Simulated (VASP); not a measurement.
# S (Fm-3m) in VASP: single point with r2SCAN

Aim: the single point of S with r2SCAN.

Program: VASP 6.6.1. These are calculated values, not measurements. Logs are shortened: lines on timing, memory, paths and dates and some standing lists are left out, and cuts for length are marked.

## Step 1: The cell of the first run

Symmetry: Fm-3m, No. 225, cubic system. The conventional cell has a = 4.040 Å, b = 4.040 Å, c = 4.040 Å, α = 90.00°, β = 90.00°, γ = 90.00°. Within 3.8 Å of S (site symmetry m-3m) lie 12 S at 2.86 Å.

This isn't the form of S at room conditions, which is orthorhombic, of S8 rings.

## Step 2: Single point, r2SCAN (16.49 Å³/atom)

POSCAR reads:

```
S
1.0
    0.0000000000      2.0201978120      2.0201978120
    2.0201978120      0.0000000000      2.0201978120
    2.0201978120      2.0201978120      0.0000000000
S
1
Direct
    0.0000000000      0.0000000000      0.0000000000
```

INCAR.step1 reads:

```
SYSTEM = S
PREC = Accurate
ENCUT = 550
ISMEAR = -1
SIGMA = 0.03
LREAL = .FALSE.
LASPH = .TRUE.
NELM = 120
NBANDS = 9
GGA = PE
ALGO = Normal
EDIFF = 1E-5
LWAVE = .TRUE.
LCHARG = .FALSE.
GGA_COMPAT = .FALSE.
```

INCAR.step2 reads:

```
SYSTEM = S
PREC = Accurate
ENCUT = 550
EDIFF = 1E-6
ISMEAR = -1
SIGMA = 0.03
LREAL = .FALSE.
LASPH = .TRUE.
NELM = 120
ALGO = Normal
ISIF = 2
LWAVE = .FALSE.
LCHARG = .FALSE.
METAGGA = R2SCAN
LMIXTAU = .TRUE.
NBANDS = 9
ISTART = 1
GGA_COMPAT = .FALSE.
```

KPOINTS reads:

```
Automatic mesh
0
G
  16 16 16
  0 0 0
```

Potentials or basis: VASP PAW PBE potentials, release 64 (S).

Started as:

```console
cat potpaw_PBE.64/S/POTCAR > POTCAR
cp INCAR.step1 INCAR
mpirun -np 1 vasp_std > vasp.out
cp INCAR.step2 INCAR
mpirun -np 1 vasp_std > vasp.out
```

OUTCAR:

```text
SYSTEM = S
   PREC = Accurate
   ENCUT = 550
   EDIFF = 1E-6
   ISMEAR = -1
   LREAL = .FALSE.
   LASPH = .TRUE.
   NELM = 120
   ISIF = 2
   METAGGA = R2SCAN
   ISTART = 1

 ion  position               nearest neighbor table
   1  0.000  0.000  0.000-

  LATTYP: Found a face centered cubic cell.
 ALAT       =     4.0403956240

  Lattice vectors:

 A1 = (   0.0000000000,   2.0201978120,   2.0201978120)
 A2 = (   2.0201978120,   0.0000000000,   2.0201978120)
 A3 = (   2.0201978120,   2.0201978120,   0.0000000000)

Analysis of symmetry for initial positions (statically):
=====================================================================
 Subroutine PRICEL returns:
 Original cell was already a primitive cell.

 Routine SETGRP: Setting up the symmetry group for a
 face centered cubic supercell.

 Subroutine GETGRP returns: Found 48 space group operations
 (whereof 48 operations were pure point group operations)
 out of a pool of 48 trial point group operations.

The static configuration has the point symmetry O_h .

Analysis of symmetry for dynamics (positions and initial velocities):
=====================================================================
 Subroutine PRICEL returns:
 Original cell was already a primitive cell.

 Routine SETGRP: Setting up the symmetry group for a
 face centered cubic supercell.

 Subroutine GETGRP returns: Found 48 space group operations
 (whereof 48 operations were pure point group operations)
 out of a pool of 48 trial point group operations.

The dynamic configuration has the point symmetry O_h .

 Subroutine INISYM returns: Found 48 space group operations
 (whereof 48 operations are pure point group operations),
 and found     1 'primitive' translations

----------------------------------------------------------------------------------------

                                     Primitive cell

  volume of cell :      16.4897

  direct lattice vectors                    reciprocal lattice vectors
     0.000000000  2.020197812  2.020197812    -0.247500516  0.247500516  0.247500516
     2.020197812  0.000000000  2.020197812     0.247500516 -0.247500516  0.247500516
     2.020197812  2.020197812  0.000000000     0.247500516  0.247500516 -0.247500516

  length of vectors
     2.856991144  2.856991144  2.856991144     0.428683468  0.428683468  0.428683468

  position of ions in fractional coordinates (direct lattice)
     0.000000000  0.000000000  0.000000000

  ion indices of the primitive-cell ions
   primitive index   ion index
                 1           1

----------------------------------------------------------------------------------------

 KPOINTS: Automatic mesh

Automatic generation of k-mesh.
 Grid dimensions read from file:
 generate k-points for:   16   16   16

 Generating k-lattice:

  Cartesian coordinates                     Fractional coordinates (reciprocal lattice)
    -0.015468782  0.015468782  0.015468782     0.062500000  0.000000000  0.000000000
     0.015468782 -0.015468782  0.015468782     0.000000000  0.062500000  0.000000000
     0.015468782  0.015468782 -0.015468782     0.000000000  0.000000000  0.062500000

  Length of vectors
     0.026792717  0.026792717  0.026792717

  Shift w.r.t. Gamma in fractional coordinates (k-lattice)
     0.000000000  0.000000000  0.000000000

 Subroutine IBZKPT returns following result:
 ===========================================

 Found    145 irreducible k-points:

 Following reciprocal coordinates:
            Coordinates               Weight
  0.000000  0.000000  0.000000      1.000000
  0.062500  0.000000  0.000000      8.000000
  0.125000  0.000000  0.000000      8.000000
  0.187500  0.000000  0.000000      8.000000
  0.250000  0.000000  0.000000      8.000000
  0.312500  0.000000  0.000000      8.000000
[... 16 lines left out ...]
 -0.125000  0.062500  0.000000     24.000000
 -0.062500  0.062500  0.000000     12.000000
 [... further k-points ...]
   k-points           NKPTS =    145   k-points in BZ     NKDIM =    145   number of bands    NBANDS=      9
   number of dos      NEDOS =    301   number of ions     NIONS =      1
   total plane-waves  NPLWV =  13824
   dimension x,y,z NGX =    24 NGY =   24 NGZ =   24
   dimension x,y,z NGXF=    48 NGYF=   48 NGZF=   48
   ions per type =               1
   NGX,Y,Z   is equivalent  to a cutoff of  13.97, 13.97, 13.97 a.u.
   NGXF,Y,Z  is equivalent  to a cutoff of  27.93, 27.93, 27.93 a.u.
 SYSTEM =  S
   PREC   = accura    normal or accurate (medium, high low for compatibility)
   ISTART =      1    job   : 0-new  1-cont  2-samecut
   ICHARG =      0    charge: 1-file 2-atom 10-const
   ISPIN  =      1    spin polarized calculation?
   LNONCOLLINEAR =      F non collinear calculations
   LSORBIT =      F    spin-orbit coupling
   LASPH  =      T    aspherical Exc in radial PAW
   ENCUT  =  550.0 eV  40.42 Ry    6.36 a.u.   5.46  5.46  5.46*2*pi/ulx,y,z
   NELM   =    120;   NELMIN=  2; NELMDL=  0     # of ELM steps
   EDIFF  = 0.1E-05   stopping-criterion for ELM
   LREAL  =      F    real-space projection
   EDIFFG = 0.1E-04   stopping-criterion for IOM
   NSW    =      0    number of steps for IOM
   IBRION =     -1    ionic relax: 0-MD 1-quasi-New 2-CG
   NFREE  =      0    steps in history (QN), initial steepest desc. (CG)
   ISIF   =      2    stress and relaxation
   ISYM   =      2    0-nonsym 1-usesym 2-fastsym
   POTIM  = 0.5000    time-step for ionic-motion
   TEBEG  =    0.0;   TEEND  =   0.0 temperature during run
   PSTRESS=    0.0 pullay stress
   NELECT =       6.0000    total number of electrons
   NUPDOWN=      -1.0000    fix difference up-down
   EMIN   =  10.00;   EMAX   =-10.00  energy-range for DOS
   EFERMI =   0.00;   METHOD = LEGACY
   ISMEAR =    -1;   SIGMA  =   0.03  broadening in eV -4-tet -1-fermi 0-gaus
   EFERMI_NEDOS =   21; number of points for ismear=-14 and -15
   IALGO  =     38    algorithm
   IMIX   =      4    mixing-type and parameters
     AMIX     =   0.40;   BMIX     =  1.00
     AMIX_MAG =   1.60;   BMIX_MAG =  1.00
  volume/ion in A,a.u.               =      16.49       111.28
  Fermi-wavevector in a.u.,A,eV,Ry     =   1.168749  2.208616 18.585216  1.365975
  Thomas-Fermi vector in A             =   2.305232
   LORBIT       =      0    0 simple, 1 ext, 2 COOP (PROOUT), +10 PAW based schemes
   METAGGA = R2SCAN    functional components
   LHFCALC =     F    Hartree Fock is set to
   AEXX    =    0.0000 exact exchange contribution
   IVDW    =     0    specifies the selected vdW correction
   LEPSILON=     F    determine dielectric tensor
   LRPA    =     F    only Hartree local field effects (RPA)
 non-spin polarized calculation
  energy-cutoff  :      550.00
  volume of cell :       16.49
 maximum number of plane-waves:       531
 NGX is ok and might be reduce to    24
   NGX = 11   NGY = 11   NGZ = 11

 number of electron       6.0000000 magnetization

 Free energy of the ion-electron system (eV)
  ---------------------------------------------------
  ext. energy  EPLUGINS =         0.00000000
  ---------------------------------------------------
  free energy    TOTEN  =        -6.56235196 eV

  energy without entropy =       -6.56076390  energy(sigma->0) =       -6.56155793

 E-fermi :   6.7438     XC(G=0): -11.5887

 val. band max:        6.7070843370   @ k =  -0.4375   0.3125   0.0000
 cond. band min:       6.7551011146   @ k =  -0.3750   0.3125   0.0625
 fundamental gap:      0.0480167776
 Fermi energy:         6.7438085777

 k-point     1 :       0.0000    0.0000    0.0000
  band No.  band energies     occupation
      1     -10.3519      2.00000
      2       9.8800      0.00000
      3       9.8800      0.00000
      4       9.8800      0.00000
      5      19.4122      0.00000
      6      19.4122      0.00000
      7      19.4122      0.00000
      8      21.8130      0.00000
      9      24.7591      0.00000

 k-point     2 :       0.0625    0.0000    0.0000
  band No.  band energies     occupation
      1     -10.2592      2.00000
      2       9.3664      0.00000
      3       9.8110      0.00000
      4       9.8110      0.00000
      5      19.2564      0.00000
      6      19.5749      0.00000
      7      19.5749      0.00000
      8      22.1230      0.00000
      9      24.4815      0.00000

 k-point     3 :       0.1250    0.0000    0.0000
  band No.  band energies     occupation
      1      -9.9831      2.00000
      2       8.0505      0.00000
      3       9.6267      0.00000
      4       9.6267      0.00000
      5      18.8094      0.00000
      6      19.9657      0.00000
      7      19.9657      0.00000
      8      23.0204      0.00000
      9      23.9294      0.00000

 k-point     4 :       0.1875    0.0000    0.0000
  band No.  band energies     occupation
      1      -9.5308      2.00000
      2       6.3255      2.00000
      3       9.3789      0.00000
      4       9.3789      0.00000
      5      18.2528      0.00000
      6      20.2428      0.00000
      7      20.2428      0.00000
      8      23.7128      0.00000
      9      24.0320      0.00000
[... 205 lines left out ...]
 k-point    22 :      -0.1875    0.0625    0.0000
  band No.  band energies     occupation
      1      -9.2633      2.00000
      2       5.7227      2.00000
      3       8.5783      0.00000
      4       9.5326      0.00000
      5      18.3011      0.00000
      6      20.2009      0.00000
      7      20.3236      0.00000
      8      22.7984      0.00000
      9      23.3707      0.00000

 k-point    23 :      -0.1250    0.0625    0.0000
  band No.  band energies     occupation
      1      -9.7703      2.00000
      2       7.4503      0.00000
      3       8.9256      0.00000
      4       9.7462      0.00000
      5      18.7022      0.00000
      6      20.0303      0.00000
      7      20.2887      0.00000
      8      22.9320      0.00000
      9      23.0063      0.00000

 k-point    24 :      -0.0625    0.0625    0.0000
  band No.  band energies     occupation
      1     -10.1053      2.00000
      2       8.7808      0.00000
      3       9.3601      0.00000
      4       9.8515      0.00000
      5      19.0117      0.00000
      6      19.6766      0.00000
      7      19.9727      0.00000
      8      22.5505      0.00000
      9      23.6945      0.00000

 [... further k-points ...]

------------------------ aborting loop because EDIFF is reached ----------------------------------------

  FORCE on cell =-STRESS in cart. coord.  units (eV):
  Direction    XX          YY          ZZ          XY          YZ          ZX
  --------------------------------------------------------------------------------------
  -------------------------------------------------------------------------------------
  Total       -0.2520635     -0.2520635     -0.2520635      0.0000000     -0.0000000      0.0000000
  in kB      -24.4911298    -24.4911298    -24.4911298      0.0000000     -0.0000000      0.0000000
  external PRESSURE =     -24.4911298 kB  Pullay stress =       0.0000000 kB

 VOLUME and BASIS-vectors are now :
 -----------------------------------------------------------------------------
  energy-cutoff  :      550.00
  volume of cell :       16.49
      direct lattice vectors                 reciprocal lattice vectors
     0.000000000  2.020197812  2.020197812    -0.247500516  0.247500516  0.247500516
     2.020197812  0.000000000  2.020197812     0.247500516 -0.247500516  0.247500516
     2.020197812  2.020197812  0.000000000     0.247500516  0.247500516 -0.247500516

 POSITION                                       TOTAL-FORCE (eV/Angst)
 -----------------------------------------------------------------------------------
      0.00000      0.00000      0.00000         0.000000      0.000000      0.000000
 -----------------------------------------------------------------------------------
    total drift:                                0.000000     -0.000000     -0.000000

  FREE ENERGIE OF THE ION-ELECTRON SYSTEM (eV)
  ---------------------------------------------------
  free  energy   TOTEN  =        -6.5623519590 eV

  energy  without entropy=       -6.5607638957  energy(sigma->0) =       -6.56155793
```

It took 86 s on 1 thread of Intel Xeon 8259CL, shared host; peak memory 0.15 GiB.

Results:

- Free energy: -6.5624 eV
- Pressure: -2.4 GPa
- Band gap on the k mesh: zero (bands 3 and 4 overlap by 5.56 eV)

Levels at points of the mesh, in eV from the Fermi level:
```tsv
k point	band 1	band 2	band 3	band 4	band 5	band 6	band 7
(0.00, 0.00, 0.00)	-17.10	3.14	3.14	3.14	12.67	12.67	12.67
(0.50, 0.00, 0.00)	-13.08	-7.34	1.83	1.83	10.06	11.92	11.92
(0.50, 0.50, 0.00)	-11.48	-6.39	-0.87	-0.87	6.05	6.54	22.52
```

Caveat: the PAW data sets were made with another functional, which shifts forces and pressure a little.

The gap in the log of VASP goes by the Fermi energy; the results here count the filled bands.